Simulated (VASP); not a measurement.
# GaN in VASP: single point with PBE

Aim: the single point of GaN with PBE.

All numbers are computed with VASP 6.6.1; they aren't measurements. Logs are shortened: lines on timing, memory, paths and dates and some standing lists are left out, and cuts for length are marked.

## Step 1: The cell of the first run

The cell holds a slab with vacuum, 72 atoms: a = 9.567 Å, b = 10.370 Å, c = 21.944 Å, α = 90.00°, β = 90.00°, γ = 90.00°.

## Step 2: Single point, PBE

Input file INCAR:

```
SYSTEM = GaN
  PREC = Accurate
  ENCUT = 520
  EDIFF = 1E-6
  ISMEAR = 0
  SIGMA = 0.03
  LREAL = Auto
  LASPH = .TRUE.
  NELM = 120
  ALGO = Normal
  ISIF = 2
  LWAVE = .FALSE.
  LCHARG = .FALSE.
  GGA = PE
  NBANDS = 366
  GGA_COMPAT = .FALSE.
  NELMDL = -8
```

Input file KPOINTS:

```
regular mesh
0
G
  1 1 1
  0 0 0
```

Input file POSCAR:

```
GaN
1.0
    9.5670000000      0.0000000000      0.0000000000
    0.0000000000     10.3700000000      0.0000000000
    0.0000000000      0.0000000000     21.9440950296
Ga N
36 36
Direct
    0.1666666700      0.0000000000      0.1139258600
    0.0000000000      0.2500000000      0.1558772400
    0.0000020800      0.0062096500      0.2415676000
    0.1666682800      0.2570500600      0.2812766700
    0.1666769900      0.0041945000      0.3711771700
    0.0000083200      0.2710041500      0.3973162400
    0.1666666700      0.5000000000      0.1139258600
    0.0000000000      0.7500000000      0.1558772400
    0.0000050500      0.5062103600      0.2415629700
    0.1666629900      0.7570261200      0.2812817900
    0.1666563700      0.5041975800      0.3711939400
   -0.0000058200      0.7710943100      0.3973355700
    0.5000000000      0.0000000000      0.1139258600
    0.3333333300      0.2500000000      0.1558772400
    0.3333362100      0.0062093400      0.2415680900
    0.5000031000      0.2570341100      0.2812759600
    0.5000143500      0.0042007700      0.3711919400
    0.3333378900      0.2710411700      0.3973158500
    0.5000000000      0.5000000000      0.1139258600
    0.3333333300      0.7500000000      0.1558772400
    0.3333346700      0.5062144700      0.2415636400
    0.5000014700      0.7570449800      0.2812751100
    0.4999987500      0.5041952800      0.3711765700
    0.3333376000      0.7710543100      0.3973231900
    0.8333333300      0.0000000000      0.1139258600
    0.6666666700      0.2500000000      0.1558772400
    0.6666724600      0.0062097000      0.2415683300
    0.8333347800      0.2570426900      0.2812762500
    0.8333220600      0.0041984600      0.3711856000
    0.6666753300      0.2710839500      0.3973208400
    0.8333333300      0.5000000000      0.1139258600
    0.6666666700      0.7500000000      0.1558772400
    0.6666735700      0.5062148400      0.2415614400
    0.8333388600      0.7570345300      0.2812790400
    0.8333570300      0.5041926100      0.3711823500
    0.6666670100      0.7710163100      0.3973224500
    0.1666666700      0.1885000000      0.1139258600
    0.0000000000      0.4385000000      0.1558772400
    0.0000022600      0.1933114000      0.2426857000
    0.1666707700      0.4445952900      0.2822242000
    0.1666783300      0.1918399300      0.3686484100
    0.0000059300      0.4451968800      0.4085408100
    0.1666666700      0.6885000000      0.1139258600
    0.0000000000      0.9385000000      0.1558772400
    0.0000001000      0.6933106800      0.2426833900
    0.1666680900      0.9445738400      0.2822207400
    0.1666500800      0.6918599000      0.3686715200
    0.0000031200      0.9452983100      0.4085588800
    0.5000000000      0.1885000000      0.1139258600
    0.3333333300      0.4385000000      0.1558772400
    0.3333340900      0.1933123900      0.2426851700
    0.5000069200      0.4445815400      0.2822164200
    0.5000158500      0.1918595100      0.3686607800
    0.3333356600      0.4452342700      0.4085326800
    0.5000000000      0.6885000000      0.1139258600
    0.3333333300      0.9385000000      0.1558772400
    0.3333324500      0.6933129000      0.2426851400
    0.5000052500      0.9445877100      0.2822205100
    0.4999907200      0.6918450600      0.3686541200
    0.3333456500      0.9452513500      0.4085453200
    0.8333333300      0.1885000000      0.1139258600
    0.6666666700      0.4385000000      0.1558772400
    0.6666705700      0.1933134200      0.2426822800
    0.8333361100      0.4445891900      0.2822203800
    0.8333195600      0.1918519700      0.3686543100
    0.6666746700      0.4452773000      0.4085422000
    0.8333333300      0.6885000000      0.1139258600
    0.6666666700      0.9385000000      0.1558772400
    0.6666682200      0.6933112100      0.2426850600
    0.8333393800      0.9445802900      0.2822199700
    0.8333543000      0.6918475700      0.3686635000
    0.6666706800      0.9452123600      0.4085393600
```

Potentials or basis: VASP PAW PBE potentials, release 64 (Ga_d, N).

On the command line:

```bash
> cat potpaw_PBE.64/Ga_d/POTCAR potpaw_PBE.64/N/POTCAR > POTCAR
> mpirun -np 1 vasp_gam > vasp.out
```

OUTCAR:

```text
SYSTEM = GaN
   PREC = Accurate
   ENCUT = 520
   EDIFF = 1E-6
   ISMEAR = 0
   LREAL = Auto
   LASPH = .TRUE.
   NELM = 120
   ISIF = 2
   GGA = PE
   NELMDL = -8

 ion  position               nearest neighbor table
   1  0.167  0.000  0.114-  56 1.95  44 1.95  37 1.95
   2  0.000  0.250  0.156-  37 1.95  61 1.95  38 1.95  39 1.99
   3  0.000  0.006  0.242-  70 1.94  46 1.94  39 1.94  44 2.01
   4  0.167  0.257  0.281-  51 1.92  39 1.92  40 1.94  41 2.03
   5  0.167  0.004  0.371-  60 1.89  48 1.89  41 1.95  46 2.05
   6  0.000  0.271  0.397-  42 1.82  41 1.90  65 1.90
   7  0.167  0.500  0.114-  50 1.95  38 1.95  43 1.95
   8  0.000  0.750  0.156-  43 1.95  67 1.95  44 1.95  45 1.99
   9  0.000  0.506  0.242-  40 1.94  64 1.94  45 1.94  38 2.01
  10  0.167  0.757  0.281-  45 1.92  57 1.92  46 1.94  47 2.03
  11  0.167  0.504  0.371-  42 1.89  54 1.89  47 1.95  40 2.05
  12  1.000  0.771  0.397-  48 1.82  71 1.90  47 1.90
  13  0.500  0.000  0.114-  56 1.95  68 1.95  49 1.95
  14  0.333  0.250  0.156-  37 1.95  49 1.95  50 1.95  51 1.99
  15  0.333  0.006  0.242-  58 1.94  46 1.94  51 1.94  56 2.01
  16  0.500  0.257  0.281-  51 1.92  63 1.92  52 1.94  53 2.03
  17  0.500  0.004  0.371-  72 1.89  60 1.89  53 1.95  58 2.05
[... 41 lines left out ...]
  59  0.500  0.692  0.369-  24 1.90  36 1.90  23 1.95  22 2.03
  60  0.333  0.945  0.409-  24 1.82  17 1.89   5 1.89
  61  0.833  0.188  0.114-  26 1.95   2 1.95  25 1.95
  62  0.667  0.438  0.156-  31 1.95  19 1.95  26 1.95  33 2.01
  63  0.667  0.193  0.243-  16 1.92  28 1.92  27 1.94  26 1.99
  64  0.833  0.445  0.282-  33 1.94   9 1.94  28 1.94  35 2.05
  65  0.833  0.192  0.369-   6 1.90  30 1.90  29 1.95  28 2.03
  66  0.667  0.445  0.409-  30 1.82  35 1.89  23 1.89
  67  0.833  0.688  0.114-  32 1.95   8 1.95  31 1.95
  68  0.667  0.938  0.156-  25 1.95  13 1.95  32 1.95  27 2.01
  69  0.667  0.693  0.243-  22 1.92  34 1.92  33 1.94  32 1.99
  70  0.833  0.945  0.282-   3 1.94  27 1.94  34 1.94  29 2.05
  71  0.833  0.692  0.369-  36 1.90  12 1.90  35 1.95  34 2.03
  72  0.667  0.945  0.409-  36 1.82  17 1.89  29 1.89

  LATTYP: Found a simple orthorhombic cell.
 ALAT       =     9.5670000000
 B/A-ratio  =     1.0839343577
 C/A-ratio  =     2.2937279220

  Lattice vectors:

 A1 = (   9.5670000000,   0.0000000000,   0.0000000000)
 A2 = (   0.0000000000,  10.3700000000,   0.0000000000)
 A3 = (   0.0000000000,   0.0000000000,  21.9440950296)

Analysis of symmetry for initial positions (statically):
=====================================================================
 Subroutine PRICEL returns:
 Original cell was already a primitive cell.

 Routine SETGRP: Setting up the symmetry group for a
 simple orthorhombic supercell.

 Subroutine GETGRP returns: Found  1 space group operations
 (whereof  1 operations were pure point group operations)
 out of a pool of  8 trial point group operations.

The static configuration has the point symmetry C_1 .

Analysis of symmetry for dynamics (positions and initial velocities):
=====================================================================
 Subroutine PRICEL returns:
 Original cell was already a primitive cell.

 Routine SETGRP: Setting up the symmetry group for a
 simple orthorhombic supercell.

 Subroutine GETGRP returns: Found  1 space group operations
 (whereof  1 operations were pure point group operations)
 out of a pool of  8 trial point group operations.

The dynamic configuration has the point symmetry C_1 .

 Subroutine INISYM returns: Found  1 space group operations
 (whereof  1 operations are pure point group operations),
 and found     1 'primitive' translations

----------------------------------------------------------------------------------------

[... 168 lines left out ...]

 Generating k-lattice:

  Cartesian coordinates                     Fractional coordinates (reciprocal lattice)
     0.104525975  0.000000000  0.000000000     1.000000000  0.000000000  0.000000000
     0.000000000  0.096432015  0.000000000     0.000000000  1.000000000  0.000000000
     0.000000000  0.000000000  0.045570346     0.000000000  0.000000000  1.000000000

  Length of vectors
     0.104525975  0.096432015  0.045570346

  Shift w.r.t. Gamma in fractional coordinates (k-lattice)
     0.000000000  0.000000000  0.000000000

 Subroutine IBZKPT returns following result:
 ===========================================

 Found      1 irreducible k-points:

 Following reciprocal coordinates:
            Coordinates               Weight
  0.000000  0.000000  0.000000      1.000000
   k-points           NKPTS =      1   k-points in BZ     NKDIM =      1   number of bands    NBANDS=    366
   number of dos      NEDOS =    301   number of ions     NIONS =     72
   total plane-waves  NPLWV = 967680
   dimension x,y,z NGX =    72 NGY =   80 NGZ =  168
   dimension x,y,z NGXF=   144 NGYF=  160 NGZF=  336
   ions per type =              36  36
   NGX,Y,Z   is equivalent  to a cutoff of  12.51, 12.83, 12.73 a.u.
   NGXF,Y,Z  is equivalent  to a cutoff of  25.02, 25.65, 25.45 a.u.
 SYSTEM =  GaN
   PREC   = accura    normal or accurate (medium, high low for compatibility)
   ISTART =      0    job   : 0-new  1-cont  2-samecut
   ICHARG =      2    charge: 1-file 2-atom 10-const
   ISPIN  =      1    spin polarized calculation?
   LNONCOLLINEAR =      F non collinear calculations
   LSORBIT =      F    spin-orbit coupling
   LASPH  =      T    aspherical Exc in radial PAW
   ENCUT  =  520.0 eV  38.22 Ry    6.18 a.u.  17.79 19.28 40.80*2*pi/ulx,y,z
   NELM   =    120;   NELMIN=  2; NELMDL= -8     # of ELM steps
   EDIFF  = 0.1E-05   stopping-criterion for ELM
   LREAL  =      T    real-space projection
   EDIFFG = 0.1E-04   stopping-criterion for IOM
   NSW    =      0    number of steps for IOM
   IBRION =     -1    ionic relax: 0-MD 1-quasi-New 2-CG
   NFREE  =      0    steps in history (QN), initial steepest desc. (CG)
   ISIF   =      2    stress and relaxation
   ISYM   =      2    0-nonsym 1-usesym 2-fastsym
   POTIM  = 0.5000    time-step for ionic-motion
   TEBEG  =    0.0;   TEEND  =   0.0 temperature during run
   PSTRESS=    0.0 pullay stress
   NELECT =     648.0000    total number of electrons
   NUPDOWN=      -1.0000    fix difference up-down
   EMIN   =  10.00;   EMAX   =-10.00  energy-range for DOS
   EFERMI =   0.00;   METHOD = LEGACY
   ISMEAR =     0;   SIGMA  =   0.03  broadening in eV -4-tet -1-fermi 0-gaus
   EFERMI_NEDOS =   21; number of points for ismear=-14 and -15
   IALGO  =     38    algorithm
   IMIX   =      4    mixing-type and parameters
     AMIX     =   0.40;   BMIX     =  1.00
     AMIX_MAG =   1.60;   BMIX_MAG =  1.00
  volume/ion in A,a.u.               =      30.24       204.05
  Fermi-wavevector in a.u.,A,eV,Ry     =   1.093056  2.065576 16.255853  1.194772
  Thomas-Fermi vector in A             =   2.229334
   LORBIT       =      0    0 simple, 1 ext, 2 COOP (PROOUT), +10 PAW based schemes
   GGA     = PE    functional components
   LHFCALC =     F    Hartree Fock is set to
   AEXX    =    0.0000 exact exchange contribution
   IVDW    =     0    specifies the selected vdW correction
   LEPSILON=     F    determine dielectric tensor
   LRPA    =     F    only Hartree local field effects (RPA)
 non-spin polarized calculation
 Gauss-broadening in eV      SIGMA  =   0.03
  energy-cutoff  :      520.00
  volume of cell :     2177.07
 maximum number of plane-waves:     29305
 NGX is ok and might be reduce to    70
   NGX = 35   NGY = 39   NGZ = 81

 number of electron     647.9999993 magnetization

 Free energy of the ion-electron system (eV)
  ---------------------------------------------------
  ext. energy  EPLUGINS =         0.00000000
  ---------------------------------------------------
  free energy    TOTEN  =      -413.23918539 eV

  energy without entropy =     -413.23918539  energy(sigma->0) =     -413.23918539

 E-fermi :  -0.7841     XC(G=0):  -5.1041

 val. band max:       -0.9897460800   @ k =   0.0000   0.0000   0.0000
 cond. band min:      -0.3038616910   @ k =   0.0000   0.0000   0.0000
 fundamental gap:      0.6858843891
 Fermi energy:        -0.7841040605

 k-point     1 :       0.0000    0.0000    0.0000
  band No.  band energies     occupation
      1     -17.3848      2.00000
      2     -17.1131      2.00000
      3     -16.9889      2.00000
      4     -16.9546      2.00000
      5     -16.9546      2.00000
      6     -16.8662      2.00000
[... 328 lines left out ...]
    335       1.9367      0.00000
    336       1.9368      0.00000
 [bands above 336 left out]

------------------------ aborting loop because EDIFF is reached ----------------------------------------

  FORCE on cell =-STRESS in cart. coord.  units (eV):
  Direction    XX          YY          ZZ          XY          YZ          ZX
  --------------------------------------------------------------------------------------
  -------------------------------------------------------------------------------------
  Total       39.8551804     11.0149921     -1.7045048     -0.0007462     -7.0845909     -0.0048399
  in kB       29.3307492      8.1062980     -1.2544016     -0.0005491     -5.2137854     -0.0035618
  external PRESSURE =      12.0608819 kB  Pullay stress =       0.0000000 kB

 VOLUME and BASIS-vectors are now :
 -----------------------------------------------------------------------------
  energy-cutoff  :      520.00
  volume of cell :     2177.07
      direct lattice vectors                 reciprocal lattice vectors
     9.567000000  0.000000000  0.000000000     0.104525975  0.000000000  0.000000000
     0.000000000 10.370000000  0.000000000     0.000000000  0.096432015  0.000000000
     0.000000000  0.000000000 21.944095030     0.000000000  0.000000000  0.045570346

 POSITION                                       TOTAL-FORCE (eV/Angst)
 -----------------------------------------------------------------------------------
      1.59450      0.00000      2.50000        -0.000001      1.906335      1.452544
      0.00000      2.59250      3.42058        -0.000015     -0.978735     -1.322093
      0.00002      0.06439      5.30098         0.000359      0.001849     -0.018518
      1.59452      2.66561      6.17236         0.000212      0.002512      0.010126
      1.59460      0.04350      8.14515         0.000393     -0.010900      0.111320
      0.00008      2.81031      8.71875        -0.000614      0.032588      0.101314
[... 64 lines left out ...]
      7.97270      7.17446      8.08999         0.000081     -0.002934      0.052345
      6.37804      9.80185      8.96503         0.000205     -0.019024      0.037866
 -----------------------------------------------------------------------------------
    total drift:                               -0.000363     -0.017327     -0.008932

  FREE ENERGIE OF THE ION-ELECTRON SYSTEM (eV)
  ---------------------------------------------------
  free  energy   TOTEN  =      -413.2391853866 eV

  energy  without entropy=     -413.2391853866  energy(sigma->0) =     -413.23918539
```

It took 80 min on 1 thread of AMD EPYC 7R13, shared host; peak memory 1.7 GiB.

What came out:

| Property | Result |
| --- | --- |
| Free energy | -413.2392 eV |
| Largest force | 2.397 eV/Å |
| Band gap on the k mesh | 0.69 eV |

Forces on the atoms (eV/Å):
```
Ga   0.000  1.906  1.453
Ga   0.000 -0.979 -1.322
Ga   0.000  0.002 -0.019
Ga   0.000  0.003  0.010
Ga   0.000 -0.011  0.111
Ga  -0.001  0.033  0.101
Ga   0.000  1.906  1.452
Ga   0.000 -0.978 -1.322
Ga   0.000  0.002 -0.017
Ga   0.000  0.003  0.012
Ga   0.001 -0.010  0.109
Ga   0.001  0.029  0.100
Ga   0.000  1.906  1.453
Ga   0.000 -0.979 -1.322
Ga   0.000  0.002 -0.018
Ga   0.000  0.003  0.011
Ga   0.000 -0.010  0.109
Ga   0.000  0.031  0.101
Ga   0.000  1.906  1.452
Ga   0.000 -0.978 -1.322
Ga   0.000  0.001 -0.017
Ga   0.000  0.002  0.011
Ga   0.000 -0.010  0.110
Ga  -0.001  0.030  0.101
Ga   0.000  1.906  1.453
Ga   0.000 -0.979 -1.322
Ga   0.000  0.002 -0.019
Ga   0.000  0.003  0.010
Ga   0.001 -0.010  0.110
Ga  -0.001  0.029  0.101
Ga   0.000  1.906  1.452
Ga   0.000 -0.978 -1.322
Ga  -0.001  0.001 -0.017
Ga   0.000  0.003  0.011
Ga   0.000 -0.010  0.111
Ga   0.000  0.031  0.100
N    0.000 -0.616  0.370
N    0.000 -0.312 -0.793
N    0.000  0.000  0.001
N    0.000 -0.001 -0.004
N    0.001 -0.004  0.053
N   -0.001 -0.018  0.038
N    0.000 -0.616  0.370
N    0.000 -0.312 -0.793
N    0.000 -0.001  0.002
N    0.000  0.000 -0.003
N    0.001 -0.004  0.052
N    0.000 -0.022  0.036
N    0.000 -0.616  0.370
N    0.000 -0.312 -0.793
N    0.000 -0.001  0.001
N    0.000  0.000 -0.004
N    0.000 -0.005  0.052
N    0.000 -0.019  0.038
N    0.000 -0.616  0.371
N    0.000 -0.312 -0.793
N    0.000  0.000  0.002
N    0.000  0.000 -0.003
N    0.000 -0.003  0.053
N   -0.001 -0.020  0.037
N    0.000 -0.616  0.370
N    0.000 -0.312 -0.793
N    0.000 -0.001  0.002
N    0.000 -0.001 -0.004
N    0.000 -0.004  0.053
N    0.000 -0.020  0.038
N    0.000 -0.616  0.370
N    0.000 -0.312 -0.793
N    0.000  0.000  0.002
N    0.000 -0.001 -0.002
N    0.000 -0.003  0.052
N    0.000 -0.019  0.038
```

Caveat: the k points lie up to 0.66 Å⁻¹ apart; there is no dipole correction, which matters where the two faces differ; semilocal functionals underestimate gaps, and a narrow one can read as zero.
